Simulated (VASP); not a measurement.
# TaN (Fm-3m) in VASP: single point with PBE

Aim: the single point of TaN with PBE.

Program: VASP 6.6.1. These are calculated values, not measurements. Logs are shortened: lines on timing, memory, paths and dates and some standing lists are left out, and cuts for length are marked.

## Step 1: The cell of the first run

The structure is cubic, space group Fm-3m (No. 225). The conventional cell has a = 4.416 Å, b = 4.416 Å, c = 4.416 Å, α = 90.00°, β = 90.00°, γ = 90.00°. Within 2.9 Å of Ta (site symmetry m-3m) lie 6 N at 2.21 Å. N (site symmetry m-3m) has 6 Ta at 2.21 Å within 2.9 Å.

## Step 2: Single point, PBE

The input, INCAR:

```
  ALGO = Normal
  EDIFF = 1E-6
  ENCUT = 600
  GGA = PE
  GGA_COMPAT = False
  ISIF = 2
  ISMEAR = 1
  LASPH = True
  LCHARG = False
  LREAL = False
  LWAVE = False
  NBANDS = 15
  NELM = 120
  PREC = Accurate
  SIGMA = 0.1
```

The input, KPOINTS:

```
k-points
0
Gamma
  15 15 15
```

The input, POSCAR:

```
TaN
1.0
    0.0000000000      2.2078654387      2.2078654387
    2.2078654387      0.0000000000      2.2078654387
    2.2078654387      2.2078654387      0.0000000000
Ta N
1 1
Direct
    0.5000000000      0.5000000000      0.5000000000
    0.0000000000      0.0000000000      0.0000000000
```

Potentials or basis: VASP PAW PBE potentials, release 64 (Ta_pv, N).

Command:

```bash
$ cat potpaw_PBE.64/Ta_pv/POTCAR potpaw_PBE.64/N/POTCAR > POTCAR
$ mpirun -np 1 vasp_std > vasp.out
```

OUTCAR:

```text
EDIFF = 1E-6
   ENCUT = 600
   GGA = PE
   ISIF = 2
   ISMEAR = 1
   LASPH = True
   LREAL = False
   NELM = 120
   PREC = Accurate

 ion  position               nearest neighbor table
   1  0.500  0.500  0.500-   2 2.21   2 2.21   2 2.21   2 2.21   2 2.21   2 2.21
   2  0.000  0.000  0.000-   1 2.21   1 2.21   1 2.21   1 2.21   1 2.21   1 2.21

  LATTYP: Found a face centered cubic cell.
 ALAT       =     4.4157308774

  Lattice vectors:

 A1 = (   0.0000000000,   2.2078654387,   2.2078654387)
 A2 = (   2.2078654387,   0.0000000000,   2.2078654387)
 A3 = (   2.2078654387,   2.2078654387,   0.0000000000)

Analysis of symmetry for initial positions (statically):
=====================================================================
 Subroutine PRICEL returns:
 Original cell was already a primitive cell.

 Routine SETGRP: Setting up the symmetry group for a
 face centered cubic supercell.

 Subroutine GETGRP returns: Found 48 space group operations
 (whereof 48 operations were pure point group operations)
 out of a pool of 48 trial point group operations.

The static configuration has the point symmetry O_h .

Analysis of symmetry for dynamics (positions and initial velocities):
=====================================================================
 Subroutine PRICEL returns:
 Original cell was already a primitive cell.

 Routine SETGRP: Setting up the symmetry group for a
 face centered cubic supercell.

 Subroutine GETGRP returns: Found 48 space group operations
 (whereof 48 operations were pure point group operations)
 out of a pool of 48 trial point group operations.

The dynamic configuration has the point symmetry O_h .

 Subroutine INISYM returns: Found 48 space group operations
 (whereof 48 operations are pure point group operations),
 and found     1 'primitive' translations

----------------------------------------------------------------------------------------

                                     Primitive cell

  volume of cell :      21.5252

  direct lattice vectors                    reciprocal lattice vectors
     0.000000000  2.207865439  2.207865439    -0.226463077  0.226463077  0.226463077
     2.207865439  0.000000000  2.207865439     0.226463077 -0.226463077  0.226463077
     2.207865439  2.207865439  0.000000000     0.226463077  0.226463077 -0.226463077

  length of vectors
     3.122393247  3.122393247  3.122393247     0.392245555  0.392245555  0.392245555

  position of ions in fractional coordinates (direct lattice)
     0.500000000  0.500000000  0.500000000
     0.000000000  0.000000000  0.000000000

  ion indices of the primitive-cell ions
   primitive index   ion index
                 1           1
                 2           2

----------------------------------------------------------------------------------------

 KPOINTS: k-points

Automatic generation of k-mesh.
 Grid dimensions read from file:
 generate k-points for:   15   15   15

 Generating k-lattice:

  Cartesian coordinates                     Fractional coordinates (reciprocal lattice)
    -0.015097538  0.015097538  0.015097538     0.066666667  0.000000000  0.000000000
     0.015097538 -0.015097538  0.015097538     0.000000000  0.066666667  0.000000000
     0.015097538  0.015097538 -0.015097538     0.000000000  0.000000000  0.066666667

  Length of vectors
     0.026149704  0.026149704  0.026149704

  Shift w.r.t. Gamma in fractional coordinates (k-lattice)
     0.000000000  0.000000000  0.000000000

 Subroutine IBZKPT returns following result:
 ===========================================

 Found    120 irreducible k-points:

 Following reciprocal coordinates:
            Coordinates               Weight
  0.000000  0.000000  0.000000      1.000000
  0.066667  0.000000  0.000000      8.000000
  0.133333  0.000000  0.000000      8.000000
  0.200000  0.000000  0.000000      8.000000
  0.266667  0.000000  0.000000      8.000000
  0.333333  0.000000  0.000000      8.000000
[... 16 lines left out ...]
  0.133333  0.133333  0.000000      6.000000
  0.200000  0.133333  0.000000     24.000000
 [... further k-points ...]
   k-points           NKPTS =    120   k-points in BZ     NKDIM =    120   number of bands    NBANDS=     15
   number of dos      NEDOS =    301   number of ions     NIONS =      2
   total plane-waves  NPLWV =  21952
   dimension x,y,z NGX =    28 NGY =   28 NGZ =   28
   dimension x,y,z NGXF=    56 NGYF=   56 NGZF=   56
   ions per type =               1   1
   NGX,Y,Z   is equivalent  to a cutoff of  14.91, 14.91, 14.91 a.u.
   NGXF,Y,Z  is equivalent  to a cutoff of  29.82, 29.82, 29.82 a.u.
 SYSTEM =  unknown system
   PREC   = accura    normal or accurate (medium, high low for compatibility)
   ISTART =      0    job   : 0-new  1-cont  2-samecut
   ICHARG =      2    charge: 1-file 2-atom 10-const
   ISPIN  =      1    spin polarized calculation?
   LNONCOLLINEAR =      F non collinear calculations
   LSORBIT =      F    spin-orbit coupling
   LASPH  =      T    aspherical Exc in radial PAW
   ENCUT  =  600.0 eV  44.10 Ry    6.64 a.u.   6.24  6.24  6.24*2*pi/ulx,y,z
   NELM   =    120;   NELMIN=  2; NELMDL= -5     # of ELM steps
   EDIFF  = 0.1E-05   stopping-criterion for ELM
   LREAL  =      F    real-space projection
   EDIFFG = 0.1E-04   stopping-criterion for IOM
   NSW    =      0    number of steps for IOM
   IBRION =     -1    ionic relax: 0-MD 1-quasi-New 2-CG
   NFREE  =      0    steps in history (QN), initial steepest desc. (CG)
   ISIF   =      2    stress and relaxation
   ISYM   =      2    0-nonsym 1-usesym 2-fastsym
   POTIM  = 0.5000    time-step for ionic-motion
   TEBEG  =    0.0;   TEEND  =   0.0 temperature during run
   PSTRESS=    0.0 pullay stress
   NELECT =      16.0000    total number of electrons
   NUPDOWN=      -1.0000    fix difference up-down
   EMIN   =  10.00;   EMAX   =-10.00  energy-range for DOS
   EFERMI =   0.00;   METHOD = LEGACY
   ISMEAR =     1;   SIGMA  =   0.10  broadening in eV -4-tet -1-fermi 0-gaus
   EFERMI_NEDOS =   21; number of points for ismear=-14 and -15
   IALGO  =     38    algorithm
   IMIX   =      4    mixing-type and parameters
     AMIX     =   0.40;   BMIX     =  1.00
     AMIX_MAG =   1.60;   BMIX_MAG =  1.00
  volume/ion in A,a.u.               =      10.76        72.63
  Fermi-wavevector in a.u.,A,eV,Ry     =   1.482970  2.802406 29.921914  2.199199
  Thomas-Fermi vector in A             =   2.596689
   LORBIT       =      0    0 simple, 1 ext, 2 COOP (PROOUT), +10 PAW based schemes
   GGA     = PE    functional components
   LHFCALC =     F    Hartree Fock is set to
   AEXX    =    0.0000 exact exchange contribution
   IVDW    =     0    specifies the selected vdW correction
   LEPSILON=     F    determine dielectric tensor
   LRPA    =     F    only Hartree local field effects (RPA)
 non-spin polarized calculation
 Methfessel and Paxton  Order N= 1 SIGMA  =   0.10
  energy-cutoff  :      600.00
  volume of cell :       21.53
 maximum number of plane-waves:       745
 NGX is ok and might be reduce to    28

 number of electron      15.9999999 magnetization

 Free energy of the ion-electron system (eV)
  ---------------------------------------------------
  ext. energy  EPLUGINS =         0.00000000
  ---------------------------------------------------
  free energy    TOTEN  =       -21.83372517 eV

  energy without entropy =      -21.83415873  energy(sigma->0) =      -21.83386969

 E-fermi :   9.3966     XC(G=0): -13.3704

 val. band max:        9.3755809718   @ k =   0.2000   0.1333   0.0000
 cond. band min:       9.4353998521   @ k =   0.2000   0.1333   0.0000
 fundamental gap:      0.0598188803
 Fermi energy:         9.3965968355

 k-point     1 :       0.0000    0.0000    0.0000
  band No.  band energies     occupation
      1     -26.3960      2.00000
      2     -26.3960      2.00000
      3     -26.3960      2.00000
      4      -9.3548      2.00000
      5       5.6170      2.00000
      6       5.6170      2.00000
      7       5.6170      2.00000
      8       7.3346      2.00000
      9       7.3346      2.00000
     10       7.3346      2.00000
     11       9.4677      0.07298
     12       9.4677      0.07297
     13      10.8224     -0.00000
     14      18.8086      0.00000
     15      21.7401      0.00000

 k-point     2 :       0.0667    0.0000    0.0000
  band No.  band energies     occupation
      1     -26.4339      2.00000
      2     -26.3995      2.00000
      3     -26.3995      2.00000
      4      -9.2495      2.00000
      5       5.0506      2.00000
      6       5.2430      2.00000
      7       5.2430      2.00000
      8       7.5085      2.00000
      9       7.5085      2.00000
     10       7.5772      2.00000
     11       9.9019     -0.00000
     12       9.9019     -0.00000
     13      11.1552     -0.00000
     14      19.1376      0.00000
     15      21.7400      0.00000

 k-point     3 :       0.1333    0.0000    0.0000
  band No.  band energies     occupation
      1     -26.5394      2.00000
      2     -26.4093      2.00000
      3     -26.4093      2.00000
      4      -8.9465      2.00000
      5       3.9293      2.00000
      6       4.4896      2.00000
      7       4.4896      2.00000
      8       7.9117      2.00000
      9       7.9117      2.00000
     10       7.9236      2.00000
     11      10.9390     -0.00000
     12      10.9390     -0.00000
     13      11.9832      0.00000
     14      20.0353      0.00000
     15      21.7396      0.00000
[... 343 lines left out ...]
 k-point    23 :       0.1333    0.1333    0.0000
  band No.  band energies     occupation
      1     -26.5301      2.00000
      2     -26.4413      2.00000
      3     -26.4413      2.00000
      4      -8.8497      2.00000
      5       3.0688      2.00000
      6       4.9073      2.00000
      7       4.9073      2.00000
      8       6.5705      2.00000
      9       8.9039      2.00000
     10       8.9039      2.00000
     11       9.7524     -0.00001
     12      10.7021     -0.00000
     13      13.4332      0.00000
     14      20.4468      0.00000
     15      21.7393      0.00000

 k-point    24 :       0.2000    0.1333    0.0000
  band No.  band energies     occupation
      1     -26.6274      2.00000
      2     -26.4634      2.00000
      3     -26.4550      2.00000
      4      -8.5553      2.00000
      5       2.3383      2.00000
      6       4.3902      2.00000
      7       4.5498      2.00000
      8       6.5500      2.00000
      9       9.3756      1.34714
     10       9.4354      0.39485
     11      10.3814     -0.00000
     12      11.2621     -0.00000
     13      14.5496      0.00000
     14      21.3857      0.00000
     15      21.7387      0.00000

 [... further k-points ...]

------------------------ aborting loop because EDIFF is reached ----------------------------------------

  FORCE on cell =-STRESS in cart. coord.  units (eV):
  Direction    XX          YY          ZZ          XY          YZ          ZX
  --------------------------------------------------------------------------------------
  -------------------------------------------------------------------------------------
  Total        0.1180452      0.1180452      0.1180452      0.0000000     -0.0000000      0.0000000
  in kB        8.7864022      8.7864022      8.7864022      0.0000000     -0.0000000      0.0000000
  external PRESSURE =       8.7864022 kB  Pullay stress =       0.0000000 kB

 VOLUME and BASIS-vectors are now :
 -----------------------------------------------------------------------------
  energy-cutoff  :      600.00
  volume of cell :       21.53
      direct lattice vectors                 reciprocal lattice vectors
     0.000000000  2.207865439  2.207865439    -0.226463077  0.226463077  0.226463077
     2.207865439  0.000000000  2.207865439     0.226463077 -0.226463077  0.226463077
     2.207865439  2.207865439  0.000000000     0.226463077  0.226463077 -0.226463077

 POSITION                                       TOTAL-FORCE (eV/Angst)
 -----------------------------------------------------------------------------------
      2.20787      2.20787      2.20787        -0.000000     -0.000000     -0.000000
      0.00000      0.00000      0.00000         0.000000      0.000000      0.000000
 -----------------------------------------------------------------------------------
    total drift:                                0.000000      0.000000      0.000000

  FREE ENERGIE OF THE ION-ELECTRON SYSTEM (eV)
  ---------------------------------------------------
  free  energy   TOTEN  =       -21.8337251703 eV

  energy  without entropy=      -21.8341587319  energy(sigma->0) =      -21.83386969
```

Run time: 74 s. Hardware: 1 thread of Intel Xeon 8481C, shared host; peak memory 0.19 GiB.

What came out:

```
Free energy            : -21.8337 eV
Pressure               : 0.9 GPa
Band gap on the k mesh : zero (bands 8 and 9 overlap by 3.85 eV)
```

Levels at points of the mesh, in eV from the Fermi level:
```tsv
k point	band 4	band 5	band 6	band 7	band 8	band 9	band 10	band 11	band 12	band 13
(0.00, 0.00, 0.00)	-18.75	-3.78	-3.78	-3.78	-2.06	-2.06	-2.06	0.07	0.07	1.43
```

Caveat: spin-orbit coupling is left out, which moves the levels of the heavy elements.

The gap in the log of VASP goes by the Fermi energy; the results here count the filled bands.